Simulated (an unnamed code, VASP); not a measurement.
# Lu: VASP beside the unnamed code

```xyz
2
Lattice="3.3824 0.0000 0.0000 -1.6912 2.9292 0.0000 0.0000 0.0000 5.2524" Properties=species:S:1:pos:R:3 pbc="T T T"
Lu    0.0000    1.9528    1.3131
Lu    1.6912    0.9764    3.9393
```

Alike in both runs: task single point; functional LDA; k mesh 2 × 2 × 1; occupations fermi-dirac, width 0.1 eV; no spin polarisation.

|  | VASP | unnamed code |
| --- | --- | --- |
| version | VASP 6.6.1 | unnamed code |
| potentials or method | VASP PAW PBE potentials, release 64 (Lu) | plane waves (420 eV) with PAW, scalar-relativistic |
| plane-wave cutoff (eV) | 520 | 420 |
| valence electrons in the cell | 50 | 50 |

```tsv
	VASP	unnamed code	unnamed code less VASP
pressure (GPa)	-12.6	-12.8	-0.23
traceless stress, the component that is largest in VASP (GPa)	2.64	2.63	-0.007
```

VASP's potentials were made for PBE, not for LDA, and the unnamed code warns of the same on its side. LDA's correlation is that of Perdew and Zunger in VASP and of Perdew and Wang (1992) in the unnamed code.

The k mesh is coarse, so the values compare programs but aren't converged. Neither program's run includes spin-orbit coupling.

How long it took:

- unnamed code: 0.27 s of wall time on 2 threads of an AMD EPYC 9R45 (Zen 5), started by `dft run input.yaml --threads 2 --pin off --max-ram 5120MiB --backend cpu --events-out ev --progress --plain --runs-dir out`.

Each run was timed once on a host shared with other jobs, which can slow it. A time includes anything else that the run computed. The unnamed code was a development build.
